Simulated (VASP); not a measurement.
# MgIn2N2 (R-3m) in VASP: a series of runs

MgIn2N2 is run at these levels: PBE, BLYP+U, PBE+D3(BJ); tasks: single point.

All numbers are computed with VASP 6.6.1; they aren't measurements. Logs are shortened: lines on timing, memory, paths and dates and some standing lists are left out, and cuts for length are marked.

### 1 The cell of the first run

Symmetry: R-3m, No. 166, trigonal system. Conventional cell: a = 3.815 Å, b = 3.815 Å, c = 26.632 Å, α = 90.00°, β = 90.00°, γ = 120.00°. Within 3.6 Å of Mg (site symmetry -3m) lie 6 N at 2.66 Å and 6 In at 3.57 Å. Within 3.4 Å of In (site symmetry 3m) lie 3 N at 2.57 Å and 1 In at 3.25 Å. N (site symmetry 3m) has 3 In at 2.57 Å and 3 Mg at 2.66 Å within 3.4 Å.

### 2 Single point, PBE

The input, INCAR:

```
SYSTEM = MgIn2N2
PREC = Accurate ; ENCUT = 600
EDIFF = 1E-6 ; ISMEAR = 0
SIGMA = 0.0022 ; LREAL = .FALSE.
LASPH = .TRUE. ; NELM = 120
ALGO = Normal ; ISIF = 2
LWAVE = .FALSE. ; LCHARG = .FALSE.
GGA = PE ; NBANDS = 27
ISYM = 0 ; GGA_COMPAT = .FALSE.
```

The input, KPOINTS:

```
Automatic mesh
0
Gamma
  1 1 2
  0.5 0.5 0.5
```

The input, POSCAR:

```
MgIn2N2
1.0
    1.9075841777      1.1013442385      8.8774685244
   -1.9075841777      1.1013442385      8.8774685244
    0.0000000000     -2.2026884770      8.8774685244
Mg In N
1 2 2
Direct
    0.0000000000      0.0000000000      0.0000000000
    0.4390066700      0.4390066700      0.4390066700
    0.5609933300      0.5609933300      0.5609933300
    0.2772766700      0.2772766700      0.2772766700
    0.7227233300      0.7227233300      0.7227233300
```

Potentials or basis: VASP PAW PBE potentials, release 64 (Mg, In_d, N).

On the command line:

```console
cat potpaw_PBE.64/Mg/POTCAR potpaw_PBE.64/In_d/POTCAR potpaw_PBE.64/N/POTCAR > POTCAR
mpirun -np 1 vasp_std > vasp.out
```

OUTCAR:

```text
SYSTEM = MgIn2N2
   PREC = Accurate
   ENCUT = 600
   EDIFF = 1E-6
   ISMEAR = 0
   LREAL = .FALSE.
   LASPH = .TRUE.
   NELM = 120
   ISIF = 2
   GGA = PE
   ISYM = 0

 ion  position               nearest neighbor table
   1  0.000  0.000  0.000-   5 2.66   5 2.66   4 2.66   4 2.66   5 2.66   4 2.66   2 3.57   3 3.57
                             2 3.57   3 3.57   2 3.57   3 3.57
   2  0.439  0.439  0.439-   5 2.57   5 2.57   5 2.57   3 3.25   1 3.57   1 3.57   1 3.57
   3  0.561  0.561  0.561-   4 2.57   4 2.57   4 2.57   2 3.25   1 3.57   1 3.57   1 3.57
   4  0.277  0.277  0.277-   3 2.57   3 2.57   3 2.57   1 2.66   1 2.66   1 2.66
   5  0.723  0.723  0.723-   2 2.57   2 2.57   2 2.57   1 2.66   1 2.66   1 2.66

IMPORTANT INFORMATION: All symmetrisations will be switched off!
NOSYMM: (Re-)initialisation of all symmetry stuff for point group C_1.

----------------------------------------------------------------------------------------

                                     Primitive cell

  volume of cell :     111.9044

  direct lattice vectors                    reciprocal lattice vectors
     1.907584178  1.101344239  8.877468524     0.262111631  0.151330221  0.037548242
    -1.907584178  1.101344239  8.877468524    -0.262111631  0.151330221  0.037548242
     0.000000000 -2.202688477  8.877468524     0.000000000 -0.302660441  0.037548242

  length of vectors
     9.146654248  9.146654248  9.146654248     0.304980677  0.304980677  0.304980677

  position of ions in fractional coordinates (direct lattice)
     0.000000000  0.000000000  0.000000000
     0.439006670  0.439006670  0.439006670
     0.560993330  0.560993330  0.560993330
     0.277276670  0.277276670  0.277276670
     0.722723330  0.722723330  0.722723330

  ion indices of the primitive-cell ions
   primitive index   ion index
                 1           1
                 2           2
                 3           3
                 4           4
                 5           5

----------------------------------------------------------------------------------------

 KPOINTS: Automatic mesh

Automatic generation of k-mesh.
 Grid dimensions read from file:
 generate k-points for:    1    1    2

 Generating k-lattice:

  Cartesian coordinates                     Fractional coordinates (reciprocal lattice)
     0.262111631  0.151330221  0.037548242     1.000000000 -0.000000000  0.000000000
    -0.262111631  0.151330221  0.037548242    -0.000000000  1.000000000  0.000000000
     0.000000000 -0.151330221  0.018774121     0.000000000  0.000000000  0.500000000

  Length of vectors
     0.304980677  0.304980677  0.152490338

  Shift w.r.t. Gamma in fractional coordinates (k-lattice)
     0.500000000  0.500000000  0.500000000

 -----------------------------------------------------------------------------
|                                                                             |
|           W    W    AA    RRRRR   N    N  II  N    N   GGGG   !!!           |
|           W    W   A  A   R    R  NN   N  II  NN   N  G    G  !!!           |
|           W    W  A    A  R    R  N N  N  II  N N  N  G       !!!           |
|           W WW W  AAAAAA  RRRRR   N  N N  II  N  N N  G  GGG   !            |
|           WW  WW  A    A  R   R   N   NN  II  N   NN  G    G                |
|           W    W  A    A  R    R  N    N  II  N    N   GGGG   !!!           |
|                                                                             |
|     Your reciprocal lattice and k-lattice belong to different lattice       |
|     classes:                                                                |
|                                                                             |
|        The reciprocal lattice is rhombohedral (trigonal),                   |
|        whereas your k-lattice is base-centered monoclinic.                  |
|                                                                             |
|     Results are often still useful ...                                      |
|                                                                             |
 -----------------------------------------------------------------------------

 WARNING: IBZKPT: internal override: KBLOWUP is changed to .FALSE.
      ... skipping the blow-up phase ...

 Subroutine IBZKPT returns following result:
 ===========================================

 Found      1 irreducible k-points:

 Following reciprocal coordinates:
            Coordinates               Weight
  0.500000  0.500000  0.250000      2.000000
   k-points           NKPTS =      1   k-points in BZ     NKDIM =      1   number of bands    NBANDS=     27
   number of dos      NEDOS =    301   number of ions     NIONS =      5
   total plane-waves  NPLWV = 512000
   dimension x,y,z NGX =    80 NGY =   80 NGZ =   80
   dimension x,y,z NGXF=   160 NGYF=  160 NGZF=  160
   ions per type =               1   2   2
   NGX,Y,Z   is equivalent  to a cutoff of  14.54, 14.54, 14.54 a.u.
   NGXF,Y,Z  is equivalent  to a cutoff of  29.08, 29.08, 29.08 a.u.
 SYSTEM =  MgIn2N2
   PREC   = accura    normal or accurate (medium, high low for compatibility)
   ISTART =      0    job   : 0-new  1-cont  2-samecut
   ICHARG =      2    charge: 1-file 2-atom 10-const
   ISPIN  =      1    spin polarized calculation?
   LNONCOLLINEAR =      F non collinear calculations
   LSORBIT =      F    spin-orbit coupling
   LASPH  =      T    aspherical Exc in radial PAW
   ENCUT  =  600.0 eV  44.10 Ry    6.64 a.u.  18.27 18.27 18.27*2*pi/ulx,y,z
   NELM   =    120;   NELMIN=  2; NELMDL= -5     # of ELM steps
   EDIFF  = 0.1E-05   stopping-criterion for ELM
   LREAL  =      F    real-space projection
   EDIFFG = 0.1E-04   stopping-criterion for IOM
   NSW    =      0    number of steps for IOM
   IBRION =     -1    ionic relax: 0-MD 1-quasi-New 2-CG
   NFREE  =      0    steps in history (QN), initial steepest desc. (CG)
   ISIF   =      2    stress and relaxation
   ISYM   =      0    0-nonsym 1-usesym 2-fastsym
   POTIM  = 0.5000    time-step for ionic-motion
   TEBEG  =    0.0;   TEEND  =   0.0 temperature during run
   PSTRESS=    0.0 pullay stress
   NELECT =      38.0000    total number of electrons
   NUPDOWN=      -1.0000    fix difference up-down
   EMIN   =  10.00;   EMAX   =-10.00  energy-range for DOS
   EFERMI =   0.00;   METHOD = LEGACY
   ISMEAR =     0;   SIGMA  =   0.00  broadening in eV -4-tet -1-fermi 0-gaus
   EFERMI_NEDOS =   21; number of points for ismear=-14 and -15
   IALGO  =     38    algorithm
   IMIX   =      4    mixing-type and parameters
     AMIX     =   0.40;   BMIX     =  1.00
     AMIX_MAG =   1.60;   BMIX_MAG =  1.00
  volume/ion in A,a.u.               =      22.38       151.03
  Fermi-wavevector in a.u.,A,eV,Ry     =   1.142143  2.158336 17.748658  1.304490
  Thomas-Fermi vector in A             =   2.278841
   LORBIT       =      0    0 simple, 1 ext, 2 COOP (PROOUT), +10 PAW based schemes
   GGA     = PE    functional components
   LHFCALC =     F    Hartree Fock is set to
   AEXX    =    0.0000 exact exchange contribution
   IVDW    =     0    specifies the selected vdW correction
   LEPSILON=     F    determine dielectric tensor
   LRPA    =     F    only Hartree local field effects (RPA)
 non-spin polarized calculation
 Gauss-broadening in eV      SIGMA  =   0.00
  energy-cutoff  :      600.00
  volume of cell :      111.90
 maximum number of plane-waves:      3741
 NGX is ok and might be reduce to    72

 number of electron      38.0000000 magnetization

 Free energy of the ion-electron system (eV)
  ---------------------------------------------------
  ext. energy  EPLUGINS =         0.00000000
  ---------------------------------------------------
  free energy    TOTEN  =       -20.00929945 eV

  energy without entropy =      -20.00929945  energy(sigma->0) =      -20.00929945

 E-fermi :   3.2994     XC(G=0):  -8.9707

 val. band max:        3.2645141162   @ k =   0.5000   0.5000   0.2500
 cond. band min:       4.2112043704   @ k =   0.5000   0.5000   0.2500
 fundamental gap:      0.9466902543
 Fermi energy:         3.2994333462

 k-point     1 :       0.5000    0.5000    0.2500
  band No.  band energies     occupation
      1     -11.0973      2.00000
      2     -11.0793      2.00000
      3     -11.0587      2.00000
      4     -11.0324      2.00000
      5     -10.9859      2.00000
      6     -10.9729      2.00000
[... 19 lines left out ...]
     26      10.0976      0.00000
     27      10.6118      0.00000

------------------------ aborting loop because EDIFF is reached ----------------------------------------

  FORCE on cell =-STRESS in cart. coord.  units (eV):
  Direction    XX          YY          ZZ          XY          YZ          ZX
  --------------------------------------------------------------------------------------
  -------------------------------------------------------------------------------------
  Total      -16.8242960    -10.2405590     -6.4229362      0.0000341      2.2020618     -0.0000020
  in kB     -240.8797527   -146.6179214    -91.9595851      0.0004883     31.5277437     -0.0000285
  external PRESSURE =    -159.8190864 kB  Pullay stress =       0.0000000 kB

 VOLUME and BASIS-vectors are now :
 -----------------------------------------------------------------------------
  energy-cutoff  :      600.00
  volume of cell :      111.90
      direct lattice vectors                 reciprocal lattice vectors
     1.907584178  1.101344239  8.877468524     0.262111631  0.151330221  0.037548242
    -1.907584178  1.101344239  8.877468524    -0.262111631  0.151330221  0.037548242
     0.000000000 -2.202688477  8.877468524     0.000000000 -0.302660441  0.037548242

 POSITION                                       TOTAL-FORCE (eV/Angst)
 -----------------------------------------------------------------------------------
      0.00000      0.00000      0.00000         0.000020     -0.000001     -0.000112
      0.00000      0.00000     11.69180         0.000007      0.584614     -1.150997
      0.00000      0.00000     14.94060        -0.000038     -0.584590      1.150756
      0.00000      0.00000      7.38454         0.000003      0.646152     -0.165197
      0.00000      0.00000     19.24786         0.000009     -0.646175      0.165550
 -----------------------------------------------------------------------------------
    total drift:                               -0.000086     -0.000012      0.000565

  FREE ENERGIE OF THE ION-ELECTRON SYSTEM (eV)
  ---------------------------------------------------
  free  energy   TOTEN  =       -20.0092994487 eV

  energy  without entropy=      -20.0092994487  energy(sigma->0) =      -20.00929945
```

Run time: 78 s. Hardware: 1 thread of Intel Xeon 8481C, shared host; peak memory 0.89 GiB.

Results:

- Free energy: -20.0093 eV
- Pressure: -16.0 GPa
- Largest force: 1.291 eV/Å

Forces on the atoms (eV/Å):
```
Mg   0.000  0.000  0.000
In   0.000  0.585 -1.151
In   0.000 -0.585  1.151
N    0.000  0.646 -0.165
N    0.000 -0.646  0.166
```

Caveat: the k points lie up to 1.68 Å⁻¹ apart, too coarse for converged energies, forces and pressures; spin-orbit coupling is left out, which moves the levels of the heavy elements; forces of over 1 eV/Å act on the atoms, so gaps and moduli don't describe the material at rest.

### 3 Single point, PBE

This run uses another cell than the first one, of 15.02 Å³/atom.

The input, INCAR:

```
  PREC = Accurate
  ENCUT = 600
  EDIFF = 1E-6
  ISMEAR = 0
  SIGMA = 0.1
  LREAL = False
  LASPH = True
  NELM = 120
  ALGO = Normal
  ISIF = 2
  LWAVE = False
  LCHARG = True
  GGA = PE
  LELF = True
  LVHAR = True
  NBANDS = 27
  GGA_COMPAT = False
```

The input, KPOINTS:

```
Automatic mesh
0
Gamma
  3 3 3
```

POSCAR: that of step 2 with these lines changed.

```diff
@@ -2,5 +2,5 @@
 1.0
-    1.9075841777      1.1013442385      8.8774685244
-   -1.9075841777      1.1013442385      8.8774685244
-    0.0000000000     -2.2026884770      8.8774685244
+    1.6701479908      0.9642603921      7.7724938132
+   -1.6701479908      0.9642603921      7.7724938132
+    0.0000000000     -1.9285207842      7.7724938132
 Mg In N
```

Potentials or basis: VASP PAW PBE potentials, release 64 (Mg, In_d, N).

On the command line:

```console
cat potpaw_PBE.64/Mg/POTCAR potpaw_PBE.64/In_d/POTCAR potpaw_PBE.64/N/POTCAR > POTCAR
mpirun -np 1 vasp_std > vasp.out
```

Wall time 1.8 min (1 thread of Intel Xeon 8481C, shared host); peak memory 0.54 GiB.

Results (log left out):

```
Free energy            : -23.7502 eV
Pressure               : 0.0 GPa
Largest force          : 0.109 eV/Å
Band gap on the k mesh : 1.16 eV
```

Forces on the atoms (eV/Å):
```
Mg   0.000  0.000  0.000
In   0.000  0.000 -0.109
In   0.000  0.000  0.109
N    0.000  0.000  0.069
N    0.000  0.000 -0.069
```

Stress tensor (GPa, compression positive):
```
 0.67  0.00  0.00
 0.00  0.67  0.00
 0.00  0.00 -1.39
```

Levels at points of the mesh, in eV from the valence-band top:
| k point | band 16 | band 17 | band 18 | band 19 | band 20 | band 21 | band 22 | band 23 |
| --- | --- | --- | --- | --- | --- | --- | --- | --- |
| (0.00, 0.00, 0.00) | -0.30 | -0.30 | -0.02 | -0.02 | 2.27 | 3.19 | 5.78 | 9.05 |

Caveat: the k points lie up to 0.73 Å⁻¹ apart; spin-orbit coupling is left out, which moves the levels of the heavy elements. A k mesh can miss the band edges.

### 4 Single point, BLYP+U

This run uses another cell than the first one, of 15.02 Å³/atom.

The input, INCAR:

```
SYSTEM = MgIn2N2
PREC = Accurate
ENCUT = 600
EDIFF = 1E-6
ISMEAR = 0
SIGMA = 0.1
LREAL = .FALSE.
LASPH = .TRUE.
NELM = 200
ALGO = Normal
ISIF = 2
LWAVE = .FALSE.
LCHARG = .TRUE.
LDAU = .TRUE.
LDAUTYPE = 2
LDAUL = -1 2 -1
LDAUU = 0 1.6 0
LDAUJ = 0 0 0
LDAUPRINT = 1
GGA = B5
ALDAX = 1.0
AGGAX = 1.0
AGGAC = 1.0
ALDAC = 0.0
LELF = .TRUE.
LVHAR = .TRUE.
NBANDS = 27
GGA_COMPAT = .FALSE.
```

The input, KPOINTS:

```
Automatic mesh
0
G
  2 2 2
  0 0 0
```

POSCAR is that of step 3.

On the command line:

```console
cat potpaw_PBE.64/Mg/POTCAR potpaw_PBE.64/In_d/POTCAR potpaw_PBE.64/N/POTCAR > POTCAR
mpirun -np 1 vasp_std > vasp.out
```

Run time: 3.1 min. Hardware: 1 thread of Intel Xeon 8481C, shared host; peak memory 0.53 GiB.

The run converged. Its results:

| Item | Value |
| --- | --- |
| Free energy | -19.8286 eV |
| Pressure | 3.4 GPa |
| Largest force | 0.547 eV/Å |
| Band gap on the k mesh | 0.11 eV |

Forces in eV/Å, atoms in the order of the input:
```
Mg   0.000  0.000  0.000
In   0.000  0.000  0.471
In   0.000  0.000 -0.471
N    0.000  0.000  0.547
N    0.000  0.000 -0.547
```

Stress tensor (GPa, compression positive):
```
 6.39  0.00  0.00
 0.00  6.39  0.00
 0.00  0.00 -2.72
```

Levels at points of the mesh, in eV from the valence-band top:
```tsv
k point	band 17	band 18	band 19	band 20	band 21	band 22
(0.00, 0.00, 0.00)	-0.59	-0.31	-0.31	1.96	3.08	5.64
(0.50, 0.00, 0.00)	-1.63	-1.30	-0.68	2.26	2.56	3.57
(0.50, 0.50, 0.00)	-1.71	-1.56	-1.19	1.33	3.55	4.37
(0.50, 0.50, 0.50)	-0.28	-0.28	0.00	0.11	3.46	6.09
```

Eigenvalues of the final occupation matrices:
| site | spin | trace | eigenvalues |
| --- | --- | --- | --- |
| site 2 d | 1 | 4.99 | 0.99 0.99 0.99 1.01 1.01 |
| site 2 d | 2 | 4.99 | 0.99 0.99 0.99 1.01 1.01 |
| site 3 d | 1 | 4.99 | 0.99 0.99 0.99 1.01 1.01 |
| site 3 d | 2 | 4.99 | 0.99 0.99 0.99 1.01 1.01 |

Caveat: the k points lie up to 1.09 Å⁻¹ apart, too coarse for converged energies, forces and pressures; the PAW data sets were made with another functional, which shifts forces and pressure a little; spin-orbit coupling is left out, which moves the levels of the heavy elements. A k mesh can miss the band edges.

[end of part 1 of 2]
